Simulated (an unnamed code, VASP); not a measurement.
## One calculation of Ba3Te, two programs

The input INCAR:

```
  PREC = Accurate
  ENCUT = 500
  EDIFF = 1E-6
  ISMEAR = 0
  SIGMA = 0.1
  LREAL = F
  LASPH = T
  NELM = 120
  ALGO = Normal
  ISIF = 2
  LWAVE = F
  LCHARG = F
  GGA = PE
  NBANDS = 26
  GGA_COMPAT = F
```

KPOINTS

```
regular mesh
0
Gamma
  4 4 4
```

The input POSCAR:

```
Ba3Te
1.0
   -2.8027123848      2.8027123848      6.5282280490
    2.8027123848     -2.8027123848      6.5282280490
    2.8027123848      2.8027123848     -6.5282280490
Ba Te
3 1
Direct
    0.5000000000      0.5000000000      0.0000000000
    0.7500000000      0.2500000000      0.5000000000
    0.2500000000      0.7500000000      0.5000000000
    0.0000000000      0.0000000000      0.0000000000
```

Input for the unnamed code:

```yaml
crystal:
  lattice:
    - [-2.8027123848, 2.8027123848, 6.528228049]
    - [2.8027123848, -2.8027123848, 6.528228049]
    - [2.8027123848, 2.8027123848, -6.528228049]
  atoms:
    - { symbol: Ba, position: [0.5, 0.5, 0.0] }
    - { symbol: Ba, position: [0.75, 0.25, 0.5] }
    - { symbol: Ba, position: [0.25, 0.75, 0.5] }
    - { symbol: Te, position: [0.0, 0.0, 0.0] }
basis:
  ecutwfc: 420
kpoints:
  mp_grid: { grid: [4, 4, 4] }
hamiltonian:
  xc: pbe
scf:
  occupations: { method: gaussian, width: 0.1 }
output:
  forces: true
  stress: true
  eigenvalues: true
```

Alike in both runs: task single point; functional PBE; k mesh 4 × 4 × 4; occupations gaussian, width 0.1 eV; no spin polarisation.

|  | VASP | unnamed code |
| --- | --- | --- |
| version | VASP 6.6.1 | unnamed code |
| potentials or method | VASP PAW PBE potentials, release 64 (Ba_sv, Te) | scalar-relativistic, plane waves, PAW |
| plane-wave cutoff (eV) | 500 | 420 |
| valence electrons in the cell | 36 | 46 |

|  | VASP | unnamed code | unnamed code less VASP |
| --- | --- | --- | --- |
| gap on the k mesh at the Fermi level (eV) | none | none | - |
| pressure (GPa) | -1.0 | -1.2 | -0.15 |
| traceless stress, the component that is largest in VASP (GPa) | 0.88 | 0.89 | +0.014 |

A gap of «none» marks a metal or a gap that the smearing closes. With one functional, cell and mesh, what is left measures potentials, basis and numerics. VASP's potentials hold 36 valence electrons a cell and the unnamed code's 46, so a difference there can come from the potentials and not from the codes.

The k mesh is coarse, so the values compare programs but aren't converged. Spin-orbit coupling is off throughout.
